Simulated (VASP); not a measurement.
# AlN in VASP: a series of runs

The runs below take AlN through single point, with PBE+D3(BJ).

Everything below comes from runs of VASP 6.6.1. Logs are shortened: lines on timing, memory, paths and dates and some standing lists are left out, and cuts for length are marked.

## 1. The cell of the first run

The cell holds a slab with vacuum, 4 atoms: a = 3.121 Å, b = 3.121 Å, c = 17.500 Å, α = 90.00°, β = 90.00°, γ = 120.00°.

## 2. Single point, PBE+D3(BJ) (layers slid over each other)

INCAR

```
PREC = Accurate ; ENCUT = 520
EDIFF = 1E-6 ; ISMEAR = 0
SIGMA = 0.05 ; LREAL = F
LASPH = T ; NELM = 120
ALGO = Normal ; ISIF = 2
LWAVE = F ; LCHARG = F
LDIPOL = T ; IDIPOL = 3
DIPOL = 0.5 0.5 0.365 ; GGA = PE
IVDW = 12 ; NBANDS = 16
GGA_COMPAT = F ; NELMDL = -8
```

KPOINTS

```
Automatic mesh
0
Gamma
  9 9 1
```

POSCAR

```
AlN
1.0
    3.1210850460      0.0000000000      0.0000000000
   -1.5605425230      2.7029389372      0.0000000000
    0.0000000000      0.0000000000     17.5000000000
Al N
2 2
Direct
    0.3333333333      0.6666666667      0.2571428571
    0.6666666667      0.6666666667      0.4725714286
    0.6666666667      0.3333333333      0.2571428571
    1.0000000000      0.3333333333      0.4725714286
```

Potentials or basis: VASP PAW PBE potentials, release 64 (Al, N).

On the command line:

```
cat potpaw_PBE.64/Al/POTCAR potpaw_PBE.64/N/POTCAR > POTCAR
mpirun -np 1 vasp_std > vasp.out
```

OUTCAR:

```text
PREC = Accurate
   ENCUT = 520
   EDIFF = 1E-6
   ISMEAR = 0
   LREAL = F
   LASPH = T
   NELM = 120
   ISIF = 2
   GGA = PE
   IVDW = 12
   NELMDL = -8
 IVDW          = 12

 ion  position               nearest neighbor table
   1  0.333  0.667  0.257-   3 1.80   3 1.80   3 1.80
   2  0.667  0.667  0.473-   4 1.80   4 1.80   4 1.80
   3  0.667  0.333  0.257-   1 1.80   1 1.80   1 1.80
   4  0.000  0.333  0.473-   2 1.80   2 1.80   2 1.80

  LATTYP: Found a hexagonal cell.
 ALAT       =     3.1210850460
 C/A-ratio  =     5.6070243976

  Lattice vectors:

 A1 = (   3.1210850460,   0.0000000000,   0.0000000000)
 A2 = (  -1.5605425230,   2.7029389372,   0.0000000000)
 A3 = (   0.0000000000,   0.0000000000,  17.5000000000)

Analysis of symmetry for initial positions (statically):
=====================================================================
 Subroutine PRICEL returns:
 Original cell was already a primitive cell.

 Routine SETGRP: Setting up the symmetry group for a
 hexagonal supercell.

 Subroutine GETGRP returns: Found  2 space group operations
 (whereof  1 operations were pure point group operations)
 out of a pool of 24 trial point group operations.

The static configuration has the point symmetry C_1 .
 The point group associated with its full space group is C_2 .

Analysis of symmetry for dynamics (positions and initial velocities):
=====================================================================
 Subroutine PRICEL returns:
 Original cell was already a primitive cell.

 Routine SETGRP: Setting up the symmetry group for a
 hexagonal supercell.

 Subroutine GETGRP returns: Found  2 space group operations
 (whereof  1 operations were pure point group operations)
 out of a pool of 24 trial point group operations.

The dynamic configuration has the point symmetry C_1 .
 The point group associated with its full space group is C_2 .

 Subroutine INISYM returns: Found  2 space group operations
 (whereof  1 operations are pure point group operations),
 and found     1 'primitive' translations

----------------------------------------------------------------------------------------

                                     Primitive cell

  volume of cell :     147.6318

  direct lattice vectors                    reciprocal lattice vectors
     3.121085046  0.000000000  0.000000000     0.320401394  0.184983831  0.000000000
    -1.560542523  2.702938937  0.000000000     0.000000000  0.369967662  0.000000000
     0.000000000  0.000000000 17.500000000     0.000000000  0.000000000  0.057142857

  length of vectors
     3.121085046  3.121085046 17.500000000     0.369967662  0.369967662  0.057142857

  position of ions in fractional coordinates (direct lattice)
     0.333333333  0.666666667  0.257142857
     0.666666667  0.666666667  0.472571429
     0.666666667  0.333333333  0.257142857
     0.000000000  0.333333333  0.472571429

  ion indices of the primitive-cell ions
   primitive index   ion index
                 1           1
                 2           2
                 3           3
                 4           4

----------------------------------------------------------------------------------------

 KPOINTS: Automatic mesh

Automatic generation of k-mesh.
 Grid dimensions read from file:
 generate k-points for:    9    9    1

 Generating k-lattice:

  Cartesian coordinates                     Fractional coordinates (reciprocal lattice)
     0.035600155  0.020553759  0.000000000     0.111111111 -0.000000000  0.000000000
     0.000000000  0.041107518  0.000000000     0.000000000  0.111111111  0.000000000
     0.000000000  0.000000000  0.057142857     0.000000000  0.000000000  1.000000000

  Length of vectors
     0.041107518  0.041107518  0.057142857

  Shift w.r.t. Gamma in fractional coordinates (k-lattice)
     0.000000000  0.000000000  0.000000000

 Subroutine IBZKPT returns following result:
 ===========================================

 Found     25 irreducible k-points:

 Following reciprocal coordinates:
            Coordinates               Weight
  0.000000  0.000000  0.000000      1.000000
  0.111111 -0.000000  0.000000      4.000000
  0.000000  0.111111  0.000000      2.000000
  0.222222 -0.000000  0.000000      4.000000
  0.000000  0.222222  0.000000      2.000000
  0.333333  0.000000  0.000000      4.000000
[... 16 lines left out ...]
 -0.222222 -0.444444  0.000000      4.000000
  0.444444  0.333333  0.000000      4.000000
   k-points           NKPTS =     25   k-points in BZ     NKDIM =     25   number of bands    NBANDS=     16
   number of dos      NEDOS =    301   number of ions     NIONS =      4
   total plane-waves  NPLWV =  80640
   dimension x,y,z NGX =    24 NGY =   24 NGZ =  140
   dimension x,y,z NGXF=    48 NGYF=   48 NGZF=  280
   ions per type =               2   2
   NGX,Y,Z   is equivalent  to a cutoff of  12.78, 12.78, 13.30 a.u.
   NGXF,Y,Z  is equivalent  to a cutoff of  25.57, 25.57, 26.60 a.u.
 SYSTEM =  unknown system
   PREC   = accura    normal or accurate (medium, high low for compatibility)
   ISTART =      0    job   : 0-new  1-cont  2-samecut
   ICHARG =      2    charge: 1-file 2-atom 10-const
   ISPIN  =      1    spin polarized calculation?
   LNONCOLLINEAR =      F non collinear calculations
   LSORBIT =      F    spin-orbit coupling
   LASPH  =      T    aspherical Exc in radial PAW
   ENCUT  =  520.0 eV  38.22 Ry    6.18 a.u.   5.80  5.80 32.54*2*pi/ulx,y,z
   NELM   =    120;   NELMIN=  2; NELMDL= -8     # of ELM steps
   EDIFF  = 0.1E-05   stopping-criterion for ELM
   LREAL  =      F    real-space projection
[... 7 lines left out ...]
   TEBEG  =    0.0;   TEEND  =   0.0 temperature during run
   PSTRESS=    0.0 pullay stress
   NELECT =      16.0000    total number of electrons
   NUPDOWN=      -1.0000    fix difference up-down
   EMIN   =  10.00;   EMAX   =-10.00  energy-range for DOS
   EFERMI =   0.00;   METHOD = LEGACY
   ISMEAR =     0;   SIGMA  =   0.05  broadening in eV -4-tet -1-fermi 0-gaus
   EFERMI_NEDOS =   21; number of points for ismear=-14 and -15
   IALGO  =     38    algorithm
   IMIX   =      4    mixing-type and parameters
     AMIX     =   0.40;   BMIX     =  1.00
     AMIX_MAG =   1.60;   BMIX_MAG =  1.00
  volume/ion in A,a.u.               =      36.91       249.07
  Fermi-wavevector in a.u.,A,eV,Ry     =   0.780527  1.474983  8.288984  0.609223
  Thomas-Fermi vector in A             =   1.883857
   LORBIT       =      0    0 simple, 1 ext, 2 COOP (PROOUT), +10 PAW based schemes
   GGA     = PE    functional components
   LHFCALC =     F    Hartree Fock is set to
   AEXX    =    0.0000 exact exchange contribution
   IVDW    =    12    specifies the selected vdW correction
   LEPSILON=     F    determine dielectric tensor
   LRPA    =     F    only Hartree local field effects (RPA)
 non-spin polarized calculation
 Gauss-broadening in eV      SIGMA  =   0.05
  energy-cutoff  :      520.00
  volume of cell :      147.63
 maximum number of plane-waves:      4006
   NGX = 11   NGY = 11   NGZ = 65

 dipolmoment           0.000000      0.000000      0.000058 electrons x Angstroem

 number of electron      15.9999998 magnetization

 dipolmoment           0.000000      0.000000     -0.000000 electrons x Angstroem

 Free energy of the ion-electron system (eV)
  ---------------------------------------------------
  ext. energy  EPLUGINS =         0.00000000
  ---------------------------------------------------
  free energy    TOTEN  =       -27.75521329 eV

  energy without entropy =      -27.75521329  energy(sigma->0) =      -27.75521329

 E-fermi :  -1.7652     XC(G=0):  -4.2572

 val. band max:       -2.0000725074   @ k =   0.3333   0.3333   0.0000
 cond. band min:       0.4307367143   @ k =   0.0000   0.0000   0.0000
 fundamental gap:      2.4308092216
 Fermi energy:        -1.7652331797

 k-point     1 :       0.0000    0.0000    0.0000
  band No.  band energies     occupation
      1     -15.8533      2.00000
      2     -15.7640      2.00000
      3      -4.8861      2.00000
      4      -3.8968      2.00000
      5      -2.8266      2.00000
      6      -2.8222      2.00000
[... 8 lines left out ...]
     15       6.1042      0.00000
     16       8.1270      0.00000

 k-point     2 :       0.1111   -0.0000    0.0000
  band No.  band energies     occupation
      1     -15.7196      2.00000
      2     -15.6336      2.00000
      3      -4.7113      2.00000
      4      -3.7742      2.00000
      5      -3.4706      2.00000
      6      -3.4048      2.00000
[... 8 lines left out ...]
     15       6.2478      0.00000
     16       8.2455      0.00000

 k-point     3 :       0.0000    0.1111    0.0000
  band No.  band energies     occupation
      1     -15.7197      2.00000
      2     -15.6334      2.00000
      3      -4.7116      2.00000
      4      -3.7687      2.00000
      5      -3.4907      2.00000
      6      -3.3970      2.00000
[... 8 lines left out ...]
     15       6.2294      0.00000
     16       8.2469      0.00000

 k-point     4 :       0.2222   -0.0000    0.0000
  band No.  band energies     occupation
      1     -15.3517      2.00000
      2     -15.2761      2.00000
      3      -4.8307      2.00000
      4      -4.7423      2.00000
      5      -4.1480      2.00000
      6      -3.2952      2.00000
[... 8 lines left out ...]
     15       6.5644      0.00000
     16       7.3638      0.00000

 k-point     5 :       0.0000    0.2222    0.0000
  band No.  band energies     occupation
      1     -15.3524      2.00000
      2     -15.2750      2.00000
      3      -4.8577      2.00000
      4      -4.7182      2.00000
      5      -4.1556      2.00000
      6      -3.2926      2.00000
[... 8 lines left out ...]
     15       6.4631      0.00000
     16       7.4873      0.00000

 k-point     6 :       0.3333    0.0000    0.0000
  band No.  band energies     occupation
      1     -14.8646      2.00000
      2     -14.8077      2.00000
      3      -6.0842      2.00000
      4      -6.0031      2.00000
      5      -3.4155      2.00000
      6      -3.3964      2.00000
[... 8 lines left out ...]
     15       6.4744      0.00000
     16       7.2323      0.00000
[... 267 lines left out ...]
 k-point    21 :      -0.4444    0.2222    0.0000
  band No.  band energies     occupation
      1     -14.6327      2.00000
      2     -14.5872      2.00000
      3      -6.1186      2.00000
      4      -6.0331      2.00000
      5      -4.3576      2.00000
      6      -4.2794      2.00000
[... 8 lines left out ...]
     15       7.0011      0.00000
     16       7.1516      0.00000

 k-point    22 :       0.3333    0.2222    0.0000
  band No.  band energies     occupation
      1     -14.3367      2.00000
      2     -14.3054      2.00000
      3      -6.4448      2.00000
      4      -6.3581      2.00000
      5      -4.9119      2.00000
      6      -4.8458      2.00000
[... 8 lines left out ...]
     15       7.2250      0.00000
     16       7.9860      0.00000

 k-point    23 :      -0.2222   -0.4444    0.0000
  band No.  band energies     occupation
      1     -14.3405      2.00000
      2     -14.3009      2.00000
      3      -6.4793      2.00000
      4      -6.3285      2.00000
      5      -4.9074      2.00000
      6      -4.8474      2.00000
[... 8 lines left out ...]
     15       7.1671      0.00000
     16       7.9835      0.00000

 k-point    24 :       0.4444    0.3333    0.0000
  band No.  band energies     occupation
      1     -14.3343      2.00000
      2     -14.3082      2.00000
      3      -6.4401      2.00000
      4      -6.3567      2.00000
      5      -4.9280      2.00000
      6      -4.8350      2.00000
[... 8 lines left out ...]
     15       7.3956      0.00000
     16       7.8713      0.00000

 [... further k-points ...]

------------------------ aborting loop because EDIFF is reached ----------------------------------------

 vacuum level on the upper side and lower side of the slab       (xc-potential included)        -0.137        -0.137

 Edisp (eV)   -0.51426

 E8    (eV) :    -0.2067

  FORCE on cell =-STRESS in cart. coord.  units (eV):
  Direction    XX          YY          ZZ          XY          YZ          ZX
  --------------------------------------------------------------------------------------
  -------------------------------------------------------------------------------------
  Total       0.01451    -0.20798    -0.38670     0.00000     0.00000     0.25954
  in kB       0.15742    -2.25708    -4.19667     0.00000     0.00000     2.81662
  external pressure =       -2.10 kB  Pullay stress =        0.00 kB

 VOLUME and BASIS-vectors are now :
 -----------------------------------------------------------------------------
  energy-cutoff  :      520.00
  volume of cell :      147.63
      direct lattice vectors                 reciprocal lattice vectors
     3.121085046  0.000000000  0.000000000     0.320401394  0.184983831  0.000000000
    -1.560542523  2.702938937  0.000000000     0.000000000  0.369967662  0.000000000
     0.000000000  0.000000000 17.500000000     0.000000000  0.000000000  0.057142857

 POSITION                                       TOTAL-FORCE (eV/Angst)
 -----------------------------------------------------------------------------------
     -0.00000      1.80196      4.50000        -0.021487     -0.023498      0.126520
      1.04036      1.80196      8.27000         0.021487     -0.023498     -0.126520
      1.56054      0.90098      4.50000        -0.047333      0.023498     -0.032012
     -0.52018      0.90098      8.27000         0.047333      0.023498      0.032012
 -----------------------------------------------------------------------------------
    total drift:                               -0.000002     -0.000130     -0.000008

  FREE ENERGIE OF THE ION-ELECTRON SYSTEM (eV)
  ---------------------------------------------------
  free  energy   TOTEN  =       -28.2694777754 eV

  energy  without entropy=      -28.2694777754  energy(sigma->0) =      -28.26947778

 vacuum level on the upper side and lower side of the slab         3.137         3.138
```

Run time: 74 s. Hardware: 1 thread of Intel Xeon Platinum 8488C (Sapphire Rapids), shared host; peak memory 0.28 GiB.

What came out:

```
Free energy                : -28.2695 eV
Largest force              : 0.130 eV/Å
Band gap on the k mesh     : 2.43 eV (least direct gap 3.24 eV)
Dispersion energy per atom : -0.129 eV
```

Forces on the atoms (eV/Å):
```
Al  -0.021 -0.023  0.127
Al   0.021 -0.023 -0.127
N   -0.047  0.023 -0.032
N    0.047  0.023  0.032
```

Caveat: the cell differs from its parent crystal (layers slid over each other).

[end of part 1 of 2]
